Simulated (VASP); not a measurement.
# Sc2ICl (P4/mmm) in VASP: further runs

Runs on Sc2ICl. Level: PBE. Tasks: single point.

All numbers are computed with VASP 6.6.1; they aren't measurements. Logs are shortened: lines on timing, memory, paths and dates and some standing lists are left out, and cuts for length are marked.

## Step 1: The cell of the first run

Symmetry: P4/mmm, No. 123, tetragonal system. The conventional cell has a = 4.111 Å, b = 4.111 Å, c = 5.814 Å, α = 90.00°, β = 90.00°, γ = 90.00°. Sc (site symmetry 4/mmm) has 2 Cl at 2.91 Å and 4 I at 2.91 Å within 3.8 Å. Within 3.8 Å of Sc (site symmetry 4/mmm) lie 2 I at 2.91 Å and 4 Cl at 2.91 Å. I (site symmetry 4/mmm) has 6 Sc at 2.91 Å within 3.8 Å. Cl (site symmetry 4/mmm) has 6 Sc at 2.91 Å within 3.8 Å.

## Step 2: Single point, PBE

Contents of INCAR:

```
SYSTEM = Sc2ICl
PREC = Accurate ; ENCUT = 520
EDIFF = 1E-7 ; ISMEAR = 0
SIGMA = 0.1 ; LREAL = .False.
LASPH = .True. ; NELM = 80
ALGO = Normal ; ISIF = 2
LWAVE = .False. ; LCHARG = .False.
GGA = PE ; NBANDS = 26
```

Contents of KPOINTS:

```
regular mesh
0
Gamma
  4 4 4
  0 0 0
```

Contents of POSCAR:

```
Sc2ICl
1.0
    4.1111188300      0.0000000000      0.0000000000
    0.0000000000      4.1111188300      0.0000000000
    0.0000000000      0.0000000000      5.8140000000
Sc I Cl
2 1 1
Direct
    0.0000000000      0.0000000000      0.0000000000
    0.5000000000      0.5000000000      0.5000000000
    0.5000000000      0.5000000000      0.0000000000
    0.0000000000      0.0000000000      0.5000000000
```

Potentials or basis: VASP PAW PBE potentials, release 64 (Sc_sv, I, Cl).

Started as:

```console
cat potpaw_PBE.64/Sc_sv/POTCAR potpaw_PBE.64/I/POTCAR potpaw_PBE.64/Cl/POTCAR > POTCAR
mpirun -np 1 vasp_std > vasp.out
```

OUTCAR:

```text
SYSTEM = Sc2ICl
   PREC = Accurate
   ENCUT = 520
   EDIFF = 1E-7
   ISMEAR = 0
   LREAL = .False.
   LASPH = .True.
   NELM = 80
   ISIF = 2
   GGA = PE

 ion  position               nearest neighbor table
   1  0.000  0.000  0.000-   4 2.91   4 2.91   3 2.91   3 2.91   3 2.91   3 2.91
   2  0.500  0.500  0.500-   3 2.91   3 2.91   4 2.91   4 2.91   4 2.91   4 2.91
   3  0.500  0.500  0.000-   2 2.91   2 2.91   1 2.91   1 2.91   1 2.91   1 2.91
   4  0.000  0.000  0.500-   1 2.91   1 2.91   2 2.91   2 2.91   2 2.91   2 2.91

  LATTYP: Found a simple tetragonal cell.
 ALAT       =     4.1111188300
 C/A-ratio  =     1.4142135609

  Lattice vectors:

 A1 = (   4.1111188300,   0.0000000000,   0.0000000000)
 A2 = (   0.0000000000,   4.1111188300,   0.0000000000)
 A3 = (   0.0000000000,   0.0000000000,   5.8140000000)

Analysis of symmetry for initial positions (statically):
=====================================================================
 Subroutine PRICEL returns:
 Original cell was already a primitive cell.

 Routine SETGRP: Setting up the symmetry group for a
 simple tetragonal supercell.

 Subroutine GETGRP returns: Found 16 space group operations
 (whereof 16 operations were pure point group operations)
 out of a pool of 16 trial point group operations.

The static configuration has the point symmetry D_4h.

Analysis of symmetry for dynamics (positions and initial velocities):
=====================================================================
 Subroutine PRICEL returns:
 Original cell was already a primitive cell.

 Routine SETGRP: Setting up the symmetry group for a
 simple tetragonal supercell.

 Subroutine GETGRP returns: Found 16 space group operations
 (whereof 16 operations were pure point group operations)
 out of a pool of 16 trial point group operations.

The dynamic configuration has the point symmetry D_4h.

 Subroutine INISYM returns: Found 16 space group operations
 (whereof 16 operations are pure point group operations),
 and found     1 'primitive' translations

----------------------------------------------------------------------------------------

                                     Primitive cell

  volume of cell :      98.2641

  direct lattice vectors                    reciprocal lattice vectors
     4.111118830  0.000000000  0.000000000     0.243242787  0.000000000  0.000000000
     0.000000000  4.111118830  0.000000000     0.000000000  0.243242787  0.000000000
     0.000000000  0.000000000  5.814000000     0.000000000  0.000000000  0.171998624

  length of vectors
     4.111118830  4.111118830  5.814000000     0.243242787  0.243242787  0.171998624

  position of ions in fractional coordinates (direct lattice)
     0.000000000  0.000000000  0.000000000
     0.500000000  0.500000000  0.500000000
     0.500000000  0.500000000  0.000000000
     0.000000000  0.000000000  0.500000000

  ion indices of the primitive-cell ions
   primitive index   ion index
                 1           1
                 2           2
                 3           3
                 4           4

----------------------------------------------------------------------------------------

 KPOINTS: regular mesh

Automatic generation of k-mesh.
 Grid dimensions read from file:
 generate k-points for:    4    4    4

 Generating k-lattice:

  Cartesian coordinates                     Fractional coordinates (reciprocal lattice)
     0.060810697  0.000000000  0.000000000     0.250000000  0.000000000  0.000000000
     0.000000000  0.060810697  0.000000000     0.000000000  0.250000000  0.000000000
     0.000000000  0.000000000  0.042999656     0.000000000  0.000000000  0.250000000

  Length of vectors
     0.060810697  0.060810697  0.042999656

  Shift w.r.t. Gamma in fractional coordinates (k-lattice)
     0.000000000  0.000000000  0.000000000

 Subroutine IBZKPT returns following result:
 ===========================================

 Found     18 irreducible k-points:

 Following reciprocal coordinates:
            Coordinates               Weight
  0.000000  0.000000  0.000000      1.000000
  0.250000  0.000000  0.000000      4.000000
  0.500000  0.000000  0.000000      2.000000
  0.250000  0.250000  0.000000      4.000000
  0.500000  0.250000  0.000000      4.000000
  0.500000  0.500000  0.000000      1.000000
[... 10 lines left out ...]
  0.500000  0.250000  0.500000      4.000000
  0.500000  0.500000  0.500000      1.000000
   k-points           NKPTS =     18   k-points in BZ     NKDIM =     18   number of bands    NBANDS=     26
   number of dos      NEDOS =    301   number of ions     NIONS =      4
   total plane-waves  NPLWV =  49152
   dimension x,y,z NGX =    32 NGY =   32 NGZ =   48
   dimension x,y,z NGXF=    64 NGYF=   64 NGZF=   96
   ions per type =               2   1   1
   NGX,Y,Z   is equivalent  to a cutoff of  12.94, 12.94, 13.73 a.u.
   NGXF,Y,Z  is equivalent  to a cutoff of  25.88, 25.88, 27.45 a.u.
 SYSTEM =  Sc2ICl
   PREC   = accura    normal or accurate (medium, high low for compatibility)
   ISTART =      0    job   : 0-new  1-cont  2-samecut
   ICHARG =      2    charge: 1-file 2-atom 10-const
   ISPIN  =      1    spin polarized calculation?
   LNONCOLLINEAR =      F non collinear calculations
   LSORBIT =      F    spin-orbit coupling
   LASPH  =      T    aspherical Exc in radial PAW
   ENCUT  =  520.0 eV  38.22 Ry    6.18 a.u.   7.64  7.64 10.81*2*pi/ulx,y,z
   NELM   =     80;   NELMIN=  2; NELMDL= -5     # of ELM steps
   EDIFF  = 0.1E-06   stopping-criterion for ELM
   LREAL  =      F    real-space projection
   EDIFFG = 0.1E-05   stopping-criterion for IOM
   NSW    =      0    number of steps for IOM
   IBRION =     -1    ionic relax: 0-MD 1-quasi-New 2-CG
   NFREE  =      0    steps in history (QN), initial steepest desc. (CG)
   ISIF   =      2    stress and relaxation
   ISYM   =      2    0-nonsym 1-usesym 2-fastsym
   POTIM  = 0.5000    time-step for ionic-motion
   TEBEG  =    0.0;   TEEND  =   0.0 temperature during run
   PSTRESS=    0.0 pullay stress
   NELECT =      36.0000    total number of electrons
   NUPDOWN=      -1.0000    fix difference up-down
   EMIN   =  10.00;   EMAX   =-10.00  energy-range for DOS
   EFERMI =   0.00;   METHOD = LEGACY
   ISMEAR =     0;   SIGMA  =   0.10  broadening in eV -4-tet -1-fermi 0-gaus
   EFERMI_NEDOS =   21; number of points for ismear=-14 and -15
   IALGO  =     38    algorithm
   IMIX   =      4    mixing-type and parameters
     AMIX     =   0.40;   BMIX     =  1.00
     AMIX_MAG =   1.60;   BMIX_MAG =  1.00
  volume/ion in A,a.u.               =      24.57       165.78
  Fermi-wavevector in a.u.,A,eV,Ry     =   1.171415  2.213653 18.670080  1.372212
  Thomas-Fermi vector in A             =   2.307859
   LORBIT       =      0    0 simple, 1 ext, 2 COOP (PROOUT), +10 PAW based schemes
   GGA     = PE    functional components
   LHFCALC =     F    Hartree Fock is set to
   AEXX    =    0.0000 exact exchange contribution
   IVDW    =     0    specifies the selected vdW correction
   LEPSILON=     F    determine dielectric tensor
   LRPA    =     F    only Hartree local field effects (RPA)
 non-spin polarized calculation
 Gauss-broadening in eV      SIGMA  =   0.10
  energy-cutoff  :      520.00
  volume of cell :       98.26
 maximum number of plane-waves:      2700
 NGX is ok and might be reduce to    32

 number of electron      35.9999993 magnetization

 Free energy of the ion-electron system (eV)
  ---------------------------------------------------
  ext. energy  EPLUGINS =         0.00000000
  ---------------------------------------------------
  free energy    TOTEN  =       -17.73743979 eV

  energy without entropy =      -17.70665855  energy(sigma->0) =      -17.72204917

 E-fermi :   7.0249     XC(G=0):  -9.7356

 val. band max:        6.9885356294   @ k =   0.2500   0.2500   0.0000
 cond. band min:       7.0714637845   @ k =   0.2500   0.2500   0.2500
 fundamental gap:      0.0829281551
 Fermi energy:         7.0248553992

 k-point     1 :       0.0000    0.0000    0.0000
  band No.  band energies     occupation
      1     -43.7445      2.00000
      2     -43.5328      2.00000
      3     -22.4391      2.00000
      4     -22.4391      2.00000
      5     -22.3734      2.00000
      6     -22.2389      2.00000
[... 18 lines left out ...]
     25       8.0670      0.00000
     26       8.3748      0.00000

 k-point     2 :       0.2500    0.0000    0.0000
  band No.  band energies     occupation
      1     -43.7440      2.00000
      2     -43.5323      2.00000
      3     -22.4516      2.00000
      4     -22.4374      2.00000
      5     -22.3712      2.00000
      6     -22.2561      2.00000
[... 18 lines left out ...]
     25       8.1756      0.00000
     26       8.3321      0.00000

 k-point     3 :       0.5000    0.0000    0.0000
  band No.  band energies     occupation
      1     -43.7436      2.00000
      2     -43.5317      2.00000
      3     -22.4641      2.00000
      4     -22.4359      2.00000
      5     -22.3689      2.00000
      6     -22.2731      2.00000
[... 18 lines left out ...]
     25       8.9863      0.00000
     26       9.2203      0.00000

 k-point     4 :       0.2500    0.2500    0.0000
  band No.  band energies     occupation
      1     -43.7436      2.00000
      2     -43.5317      2.00000
      3     -22.4500      2.00000
      4     -22.4484      2.00000
      5     -22.3696      2.00000
      6     -22.2529      2.00000
[... 18 lines left out ...]
     25       8.1746      0.00000
     26       8.3742      0.00000
[... 322 lines left out ...]
      1     -43.7436      2.00000
      2     -43.5317      2.00000
      3     -22.4508      2.00000
      4     -22.4478      2.00000
      5     -22.3738      2.00000
      6     -22.2509      2.00000
[... 18 lines left out ...]
     25       8.8454      0.00000
     26       9.3012      0.00000

 k-point    17 :       0.5000    0.2500    0.5000
  band No.  band energies     occupation
      1     -43.7431      2.00000
      2     -43.5310      2.00000
      3     -22.4613      2.00000
      4     -22.4464      2.00000
      5     -22.3733      2.00000
      6     -22.2642      2.00000
[... 18 lines left out ...]
     25       8.6952      0.00000
     26       8.7364      0.00000

 k-point    18 :       0.5000    0.5000    0.5000
  band No.  band energies     occupation
      1     -43.7427      2.00000
      2     -43.5304      2.00000
      3     -22.4570      2.00000
      4     -22.4570      2.00000
      5     -22.3688      2.00000
      6     -22.2628      2.00000
[... 18 lines left out ...]
     25       8.3409      0.00000
     26       8.3483      0.00000

------------------------ aborting loop because EDIFF is reached ----------------------------------------

  FORCE on cell =-STRESS in cart. coord.  units (eV):
  Direction    XX          YY          ZZ          XY          YZ          ZX
  --------------------------------------------------------------------------------------
  -------------------------------------------------------------------------------------
  Total       -1.2916103     -1.2916103     -1.4658500      0.0000000      0.0000000      0.0000000
  in kB      -21.0594489    -21.0594489    -23.9003919      0.0000000      0.0000000      0.0000000
  external PRESSURE =     -22.0064299 kB  Pullay stress =       0.0000000 kB

 VOLUME and BASIS-vectors are now :
 -----------------------------------------------------------------------------
  energy-cutoff  :      520.00
  volume of cell :       98.26
      direct lattice vectors                 reciprocal lattice vectors
     4.111118830  0.000000000  0.000000000     0.243242787  0.000000000  0.000000000
     0.000000000  4.111118830  0.000000000     0.000000000  0.243242787  0.000000000
     0.000000000  0.000000000  5.814000000     0.000000000  0.000000000  0.171998624

 POSITION                                       TOTAL-FORCE (eV/Angst)
 -----------------------------------------------------------------------------------
      0.00000      0.00000      0.00000         0.000000      0.000000      0.000000
      2.05556      2.05556      2.90700         0.000000      0.000000      0.000000
      2.05556      2.05556      0.00000         0.000000      0.000000      0.000000
      0.00000      0.00000      2.90700         0.000000      0.000000      0.000000
 -----------------------------------------------------------------------------------
    total drift:                                0.000000      0.000000     -0.000000

  FREE ENERGIE OF THE ION-ELECTRON SYSTEM (eV)
  ---------------------------------------------------
  free  energy   TOTEN  =       -17.7374397857 eV

  energy  without entropy=      -17.7066585492  energy(sigma->0) =      -17.72204917
```

It took 47 s on 1 thread of Intel Xeon 8481C, shared host; peak memory 0.24 GiB.

Results:

```
Free energy            : -17.7374 eV
Pressure               : -2.2 GPa
Band gap on the k mesh : zero (bands 18 and 19 overlap by 1.17 eV)
```

Caveat: the k points lie up to 0.38 Å⁻¹ apart, too coarse for converged energies and pressures of a metal; spin-orbit coupling is left out, which moves the levels of the heavy elements.

## Step 3: Single point, PBE

This run uses another cell than the first one, of 23.19 Å³/atom.

Contents of INCAR:

```
  ALGO = Normal
  EDIFF = 1E-6
  ENCUT = 520
  GGA = PE
  ISIF = 2
  ISMEAR = 0
  LASPH = True
  LCHARG = True
  LELF = True
  LREAL = False
  LVHAR = True
  LWAVE = False
  NBANDS = 26
  NELM = 60
  PREC = Accurate
  SIGMA = 0.1
```

Contents of KPOINTS:

```
k-points
0
Gamma
  12 12 8
```

Contents of POSCAR:

```
Sc2ICl
1.0
    4.0372562984      0.0000000000      0.0000000000
    0.0000000000      4.0372562984      0.0000000000
    0.0000000000      0.0000000000      5.6920348588
Sc I Cl
2 1 1
Direct
    0.0000000000      0.0000000000      0.0000000000
    0.5000000000      0.5000000000      0.5000000000
    0.5000000000      0.5000000000      0.0000000000
    0.0000000000      0.0000000000      0.5000000000
```

Potentials or basis: VASP PAW PBE potentials, release 64 (Sc_sv, I, Cl).

Started as:

```console
cat potpaw_PBE.64/Sc_sv/POTCAR potpaw_PBE.64/I/POTCAR potpaw_PBE.64/Cl/POTCAR > POTCAR
mpirun -np 1 vasp_std > vasp.out
```

It took 5.5 min on 1 thread of Intel Xeon 8481C, shared host; peak memory 0.43 GiB.

Results (log left out):

```yaml
Free_energy: -17.7651 eV
Pressure: 0.1 GPa
Band_gap_on_the_k_mesh: zero (bands 18 and 19 overlap by 1.33 eV)
```

Levels at points of the mesh, in eV from the Fermi level:
```csv
k point,band 16,band 17,band 18,band 19,band 20,band 21
"(0.00, 0.00, 0.00)",-4.92,-2.16,-0.75,-0.54,-0.54,-0.46
"(0.50, 0.00, 0.00)",-5.82,-0.17,0.41,0.55,0.58,0.67
"(0.50, 0.50, 0.00)",-5.65,-2.08,-2.08,0.28,0.33,0.93
"(0.00, 0.00, 0.50)",-5.20,-1.76,-1.08,-0.06,-0.01,0.46
"(0.50, 0.00, 0.50)",-5.89,0.17,0.79,0.79,0.95,0.95
"(0.50, 0.50, 0.50)",-6.54,-0.27,-0.27,0.31,0.31,0.55
```

Caveat: spin-orbit coupling is left out, which moves the levels of the heavy elements.

The gap in the log of VASP goes by the Fermi energy; the results here count the filled bands.